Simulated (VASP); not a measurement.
# BN (P6_3mc) in VASP: further runs

The runs below take BN through single point, with r2SCAN.

All numbers are computed with VASP 6.6.1; they aren't measurements. Logs are shortened: lines on timing, memory, paths and dates and some standing lists are left out, and cuts for length are marked.

## 1. The cell of the first run

It takes space group P6_3mc (No. 186, hexagonal). Conventional cell: a = 2.541 Å, b = 2.541 Å, c = 4.203 Å, α = 90.00°, β = 90.00°, γ = 120.00°. Within 2.0 Å of B (site symmetry 3m) lie 4 N at 1.48 to 1.89 Å. Within 2.0 Å of N (site symmetry 3m) lie 4 B at 1.48 to 1.89 Å.

## 2. Single point, r2SCAN (atoms moved along the polar distortion)

POSCAR

```
BN
1.0
    2.5405666218      0.0000000000      0.0000000000
   -1.2702833109      2.2001952345      0.0000000000
    0.0000000000      0.0000000000      4.2026461117
B N
2 2
Direct
    0.3333333333      0.6666666667     -0.0378947007
    0.6666666667      0.3333333333      0.4621052993
    0.3333333333      0.6666666667      0.4118947007
    0.6666666667      0.3333333333      0.9118947007
```

INCAR.step1

```
ALGO = Normal
EDIFF = 1E-5
ENCUT = 660
GGA = PE
GGA_COMPAT = False
ISMEAR = 0
LASPH = True
LCHARG = False
LREAL = False
LWAVE = True
NBANDS = 16
NELM = 120
PREC = Accurate
SIGMA = 0.01
```

INCAR.step2

```
ALGO = Normal
EDIFF = 1E-6
ENCUT = 660
GGA_COMPAT = False
ISIF = 2
ISMEAR = 0
ISTART = 1
LASPH = True
LCHARG = False
LMIXTAU = True
LREAL = False
LWAVE = False
METAGGA = R2SCAN
NBANDS = 16
NELM = 120
PREC = Accurate
SIGMA = 0.01
```

KPOINTS

```
k-points
0
Gamma
  12 12 6
```

Potentials or basis: VASP PAW PBE potentials, release 64 (B, N).

The run is started by

```sh
> cat potpaw_PBE.64/B/POTCAR potpaw_PBE.64/N/POTCAR > POTCAR
> cp INCAR.step1 INCAR
> mpirun -np 1 vasp_std > vasp.out
> cp INCAR.step2 INCAR
> mpirun -np 1 vasp_std > vasp.out
```

OUTCAR:

```text
EDIFF = 1E-6
   ENCUT = 660
   ISIF = 2
   ISMEAR = 0
   ISTART = 1
   LASPH = True
   LREAL = False
   METAGGA = R2SCAN
   NELM = 120
   PREC = Accurate

 ion  position               nearest neighbor table
   1  0.333  0.667  0.962-   4 1.48   4 1.48   4 1.48   3 1.89
   2  0.667  0.333  0.462-   3 1.48   3 1.48   3 1.48   4 1.89
   3  0.333  0.667  0.412-   2 1.48   2 1.48   2 1.48   1 1.89
   4  0.667  0.333  0.912-   1 1.48   1 1.48   1 1.48   2 1.89

  LATTYP: Found a hexagonal cell.
 ALAT       =     2.5405666218
 C/A-ratio  =     1.6542160617

  Lattice vectors:

 A1 = (   2.5405666218,   0.0000000000,   0.0000000000)
 A2 = (  -1.2702833109,   2.2001952345,   0.0000000000)
 A3 = (   0.0000000000,   0.0000000000,   4.2026461117)

Analysis of symmetry for initial positions (statically):
=====================================================================
 Subroutine PRICEL returns:
 Original cell was already a primitive cell.

 Routine SETGRP: Setting up the symmetry group for a
 hexagonal supercell.

 Subroutine GETGRP returns: Found 12 space group operations
 (whereof  6 operations were pure point group operations)
 out of a pool of 24 trial point group operations.

The static configuration has the point symmetry C_3v.
 The point group associated with its full space group is C_6v.

Analysis of symmetry for dynamics (positions and initial velocities):
=====================================================================
 Subroutine PRICEL returns:
 Original cell was already a primitive cell.

 Routine SETGRP: Setting up the symmetry group for a
 hexagonal supercell.

 Subroutine GETGRP returns: Found 12 space group operations
 (whereof  6 operations were pure point group operations)
 out of a pool of 24 trial point group operations.

The dynamic configuration has the point symmetry C_3v.
 The point group associated with its full space group is C_6v.

 Subroutine INISYM returns: Found 12 space group operations
 (whereof  6 operations are pure point group operations),
 and found     1 'primitive' translations

----------------------------------------------------------------------------------------

                                     Primitive cell

  volume of cell :      23.4917

  direct lattice vectors                    reciprocal lattice vectors
     2.540566622  0.000000000  0.000000000     0.393612980  0.227252560  0.000000000
    -1.270283311  2.200195235  0.000000000     0.000000000  0.454505120  0.000000000
     0.000000000  0.000000000  4.202646112     0.000000000  0.000000000  0.237945326

  length of vectors
     2.540566622  2.540566622  4.202646112     0.454505120  0.454505120  0.237945326

  position of ions in fractional coordinates (direct lattice)
     0.333333333  0.666666667  0.962105299
     0.666666667  0.333333333  0.462105299
     0.333333333  0.666666667  0.411894701
     0.666666667  0.333333333  0.911894701

  ion indices of the primitive-cell ions
   primitive index   ion index
                 1           1
                 2           2
                 3           3
                 4           4

----------------------------------------------------------------------------------------

 KPOINTS: k-points

Automatic generation of k-mesh.
 Grid dimensions read from file:
 generate k-points for:   12   12    6

 Generating k-lattice:

  Cartesian coordinates                     Fractional coordinates (reciprocal lattice)
     0.032801082  0.018937713  0.000000000     0.083333333  0.000000000  0.000000000
     0.000000000  0.037875427  0.000000000     0.000000000  0.083333333  0.000000000
     0.000000000  0.000000000  0.039657554     0.000000000  0.000000000  0.166666667

  Length of vectors
     0.037875427  0.037875427  0.039657554

  Shift w.r.t. Gamma in fractional coordinates (k-lattice)
     0.000000000  0.000000000  0.000000000

 Subroutine IBZKPT returns following result:
 ===========================================

 Found     76 irreducible k-points:

 Following reciprocal coordinates:
            Coordinates               Weight
  0.000000  0.000000  0.000000      1.000000
  0.083333 -0.000000  0.000000      6.000000
  0.166667  0.000000  0.000000      6.000000
  0.250000  0.000000  0.000000      6.000000
  0.333333 -0.000000  0.000000      6.000000
  0.416667  0.000000  0.000000      6.000000
[... 16 lines left out ...]
  0.250000  0.000000  0.166667     12.000000
  0.333333 -0.000000  0.166667     12.000000
 [... further k-points ...]
   k-points           NKPTS =     76   k-points in BZ     NKDIM =     76   number of bands    NBANDS=     16
   number of dos      NEDOS =    301   number of ions     NIONS =      4
   total plane-waves  NPLWV =  20736
   dimension x,y,z NGX =    24 NGY =   24 NGZ =   36
   dimension x,y,z NGXF=    48 NGYF=   48 NGZF=   72
   ions per type =               2   2
   NGX,Y,Z   is equivalent  to a cutoff of  15.70, 15.70, 14.24 a.u.
   NGXF,Y,Z  is equivalent  to a cutoff of  31.41, 31.41, 28.48 a.u.
 SYSTEM =  unknown system
   PREC   = accura    normal or accurate (medium, high low for compatibility)
   ISTART =      1    job   : 0-new  1-cont  2-samecut
   ICHARG =      0    charge: 1-file 2-atom 10-const
   ISPIN  =      1    spin polarized calculation?
   LNONCOLLINEAR =      F non collinear calculations
   LSORBIT =      F    spin-orbit coupling
   LASPH  =      T    aspherical Exc in radial PAW
   ENCUT  =  660.0 eV  48.51 Ry    6.96 a.u.   5.32  5.32  8.80*2*pi/ulx,y,z
   NELM   =    120;   NELMIN=  2; NELMDL=  0     # of ELM steps
   EDIFF  = 0.1E-05   stopping-criterion for ELM
   LREAL  =      F    real-space projection
   EDIFFG = 0.1E-04   stopping-criterion for IOM
   NSW    =      0    number of steps for IOM
   IBRION =     -1    ionic relax: 0-MD 1-quasi-New 2-CG
   NFREE  =      0    steps in history (QN), initial steepest desc. (CG)
   ISIF   =      2    stress and relaxation
   ISYM   =      2    0-nonsym 1-usesym 2-fastsym
   POTIM  = 0.5000    time-step for ionic-motion
   TEBEG  =    0.0;   TEEND  =   0.0 temperature during run
   PSTRESS=    0.0 pullay stress
   NELECT =      16.0000    total number of electrons
   NUPDOWN=      -1.0000    fix difference up-down
   EMIN   =  10.00;   EMAX   =-10.00  energy-range for DOS
   EFERMI =   0.00;   METHOD = LEGACY
   ISMEAR =     0;   SIGMA  =   0.01  broadening in eV -4-tet -1-fermi 0-gaus
   EFERMI_NEDOS =   21; number of points for ismear=-14 and -15
   IALGO  =     38    algorithm
   IMIX   =      4    mixing-type and parameters
     AMIX     =   0.40;   BMIX     =  1.00
     AMIX_MAG =   1.60;   BMIX_MAG =  1.00
  volume/ion in A,a.u.               =       5.87        39.63
  Fermi-wavevector in a.u.,A,eV,Ry     =   1.440378  2.721921 28.227872  2.074690
  Thomas-Fermi vector in A             =   2.559129
   LORBIT       =      0    0 simple, 1 ext, 2 COOP (PROOUT), +10 PAW based schemes
   METAGGA = R2SCAN    functional components
   LHFCALC =     F    Hartree Fock is set to
   AEXX    =    0.0000 exact exchange contribution
   IVDW    =     0    specifies the selected vdW correction
   LEPSILON=     F    determine dielectric tensor
   LRPA    =     F    only Hartree local field effects (RPA)
 non-spin polarized calculation
 Gauss-broadening in eV      SIGMA  =   0.01
  energy-cutoff  :      660.00
  volume of cell :       23.49
 maximum number of plane-waves:       922
 NGX is ok and might be reduce to    24

 number of electron      16.0000000 magnetization

 Free energy of the ion-electron system (eV)
  ---------------------------------------------------
  ext. energy  EPLUGINS =         0.00000000
  ---------------------------------------------------
  free energy    TOTEN  =       -36.99230209 eV

  energy without entropy =      -36.99230209  energy(sigma->0) =      -36.99230209

 E-fermi :   8.9522     XC(G=0): -13.6375

 val. band max:        8.8271655009   @ k =   0.0000   0.0000   0.0000
 cond. band min:      13.2699950741   @ k =   0.5000   0.0000   0.3333
 fundamental gap:      4.4428295732
 Fermi energy:         8.9521630276

 k-point     1 :       0.0000    0.0000    0.0000
  band No.  band energies     occupation
      1     -14.1230      2.00000
      2      -9.8557      2.00000
      3      -3.2204      2.00000
      4       4.4708      2.00000
      5       4.4708      2.00000
      6       6.0861      2.00000
[... 8 lines left out ...]
     15      19.5896      0.00000
     16      23.8015      0.00000

 k-point     2 :       0.0833   -0.0000    0.0000
  band No.  band energies     occupation
      1     -13.9702      2.00000
      2      -9.7472      2.00000
      3      -3.0415      2.00000
      4       3.8066      2.00000
      5       4.1723      2.00000
      6       5.5480      2.00000
[... 8 lines left out ...]
     15      20.1499      0.00000
     16      23.5151      0.00000

 k-point     3 :       0.1667    0.0000    0.0000
  band No.  band energies     occupation
      1     -13.5173      2.00000
      2      -9.4373      2.00000
      3      -2.5109      2.00000
      4       2.1863      2.00000
      5       3.4653      2.00000
      6       4.1901      2.00000
[... 8 lines left out ...]
     15      21.6606      0.00000
     16      22.7097      0.00000

 k-point     4 :       0.2500    0.0000    0.0000
  band No.  band energies     occupation
      1     -12.7827      2.00000
      2      -8.9881      2.00000
      3      -1.6519      2.00000
      4       0.2442      2.00000
      5       2.4603      2.00000
      6       2.6683      2.00000
[... 8 lines left out ...]
     15      22.7692      0.00000
     16      23.7493      0.00000
[... 324 lines left out ...]
 k-point    22 :       0.1667    0.0000    0.1667
  band No.  band energies     occupation
      1     -13.3451      2.00000
      2      -9.9412      2.00000
      3      -1.7042      2.00000
      4       2.3341      2.00000
      5       3.5738      2.00000
      6       3.9597      2.00000
[... 8 lines left out ...]
     15      21.4949      0.00000
     16      22.7811      0.00000

 k-point    23 :       0.2500    0.0000    0.1667
  band No.  band energies     occupation
      1     -12.6168      2.00000
      2      -9.4290      2.00000
      3      -1.0997      2.00000
      4       0.5848      2.00000
      5       2.1777      2.00000
      6       2.7829      2.00000
[... 8 lines left out ...]
     15      23.1989      0.00000
     16      23.5304      0.00000

 k-point    24 :       0.3333   -0.0000    0.1667
  band No.  band energies     occupation
      1     -11.6574      2.00000
      2      -8.8922      2.00000
      3      -1.7565      2.00000
      4       0.2899      2.00000
      5       0.5987      2.00000
      6       2.1142      2.00000
[... 8 lines left out ...]
     15      24.3661      0.00000
     16      25.7564      0.00000

 [... further k-points ...]

------------------------ aborting loop because EDIFF is reached ----------------------------------------

  FORCE on cell =-STRESS in cart. coord.  units (eV):
  Direction    XX          YY          ZZ          XY          YZ          ZX
  --------------------------------------------------------------------------------------
  -------------------------------------------------------------------------------------
  Total        0.9400550      0.9400550      7.6384552      0.0000000      0.0000000     -0.0000000
  in kB       64.1134620     64.1134620    520.9565325      0.0000000      0.0000000     -0.0000000
  external PRESSURE =     216.3944855 kB  Pullay stress =       0.0000000 kB

 VOLUME and BASIS-vectors are now :
 -----------------------------------------------------------------------------
  energy-cutoff  :      660.00
  volume of cell :       23.49
      direct lattice vectors                 reciprocal lattice vectors
     2.540566622  0.000000000  0.000000000     0.393612980  0.227252560  0.000000000
    -1.270283311  2.200195235  0.000000000     0.000000000  0.454505120  0.000000000
     0.000000000  0.000000000  4.202646112     0.000000000  0.000000000  0.237945326

 POSITION                                       TOTAL-FORCE (eV/Angst)
 -----------------------------------------------------------------------------------
     -0.00000      1.46680      4.04339         0.000000     -0.000000      2.445420
      1.27028      0.73340      1.94207        -0.000000      0.000000      2.445420
     -0.00000      1.46680      1.73105        -0.000000     -0.000000     -2.445420
      1.27028      0.73340      3.83237         0.000000      0.000000     -2.445420
 -----------------------------------------------------------------------------------
    total drift:                               -0.000000      0.000000     -0.000017

  FREE ENERGIE OF THE ION-ELECTRON SYSTEM (eV)
  ---------------------------------------------------
  free  energy   TOTEN  =       -36.9923020855 eV

  energy  without entropy=      -36.9923020855  energy(sigma->0) =      -36.99230209
```

Wall time 2.6 min (1 thread of Intel Xeon (Emerald Rapids), shared host); peak memory 0.17 GiB.

Results:

```yaml
Free_energy: -36.9923 eV
Pressure: 21.6 GPa
Largest_force: 2.445 eV/Å
Band_gap_on_the_k_mesh: 4.44 eV (least direct gap 7.06 eV)
```

Forces in eV/Å, atoms in the order of the input:
```
B    0.000  0.000  2.445
B    0.000  0.000  2.445
N    0.000  0.000 -2.445
N    0.000  0.000 -2.445
```

Stress tensor (GPa, compression positive):
```
 6.41  0.00  0.00
 0.00  6.41  0.00
 0.00  0.00 52.10
```

Caveat: the cell differs from its parent crystal (atoms moved along the polar distortion); the stress differs along the axes, from 6 to 52 GPa; the PAW data sets were made with another functional, which shifts forces and pressure a little. A k mesh can miss the band edges.

## 3. Single point, r2SCAN (atoms moved along the polar distortion)

POSCAR

```
BN
1.0
    2.5405666218      0.0000000000      0.0000000000
   -1.2702833109      2.2001952345      0.0000000000
    0.0000000000      0.0000000000      4.2026461117
B N
2 2
Direct
    0.3333333333      0.6666666667     -0.0002367517
    0.6666666667      0.3333333333      0.4997632483
    0.3333333333      0.6666666667      0.3742367517
    0.6666666667      0.3333333333      0.8742367517
```

INCAR.step1

```
SYSTEM = BN
PREC = Accurate
ENCUT = 660
ISMEAR = 0
SIGMA = 0.01
LREAL = .FALSE.
LASPH = .TRUE.
NELM = 120
NBANDS = 16
GGA = PE
ALGO = Normal
EDIFF = 1E-5
LWAVE = .TRUE.
LCHARG = .FALSE.
GGA_COMPAT = .FALSE.
```

INCAR.step2

```
SYSTEM = BN
PREC = Accurate
ENCUT = 660
EDIFF = 1E-6
ISMEAR = 0
SIGMA = 0.01
LREAL = .FALSE.
LASPH = .TRUE.
NELM = 120
ALGO = Normal
ISIF = 2
LWAVE = .FALSE.
LCHARG = .FALSE.
METAGGA = R2SCAN
LMIXTAU = .TRUE.
NBANDS = 16
ISTART = 1
GGA_COMPAT = .FALSE.
```

KPOINTS

```
Automatic mesh
0
G
  12 12 6
  0 0 0
```

Potentials or basis: VASP PAW PBE potentials, release 64 (B, N).

The run is started by

```sh
> cat potpaw_PBE.64/B/POTCAR potpaw_PBE.64/N/POTCAR > POTCAR
> cp INCAR.step1 INCAR
> mpirun -np 1 vasp_std > vasp.out
> cp INCAR.step2 INCAR
> mpirun -np 1 vasp_std > vasp.out
```

It took 1.8 min on 1 thread of Intel Xeon 8481C, shared host; peak memory 0.18 GiB.

Results (log left out):

```
Free energy            : -38.2713 eV
Pressure               : 2.7 GPa
Largest force          : 0.006 eV/Å
Band gap on the k mesh : 5.70 eV (least direct gap 9.00 eV)
```

Forces on the atoms (eV/Å):
```
B    0.000  0.000 -0.006
B    0.000  0.000 -0.006
N    0.000  0.000  0.006
N    0.000  0.000  0.006
```

Stress tensor (GPa, compression positive):
```
2.76 0.00 0.00
0.00 2.76 0.00
0.00 0.00 2.66
```

Levels at points of the mesh, in eV from the valence-band top:
```tsv
k point	band 4	band 5	band 6	band 7	band 8	band 9	band 10	band 11	band 12	band 13
(0.00, 0.00, 0.00)	-2.22	-2.22	-0.28	0.00	0.00	9.09	9.09	9.33	10.27	11.61
(0.50, 0.00, 0.00)	-8.18	-7.24	-5.21	-4.56	-2.21	7.31	8.61	11.39	12.26	13.90
(0.00, 0.00, 0.50)	-5.99	-1.23	-1.23	-1.23	-1.23	10.28	10.28	10.71	10.71	10.71
(0.50, 0.00, 0.50)	-10.46	-3.94	-3.94	-3.75	-3.75	7.21	7.21	10.75	10.75	15.35
```

Caveat: the cell differs from its parent crystal (atoms moved along the polar distortion); the PAW data sets were made with another functional, which shifts forces and pressure a little. A k mesh can miss the band edges.
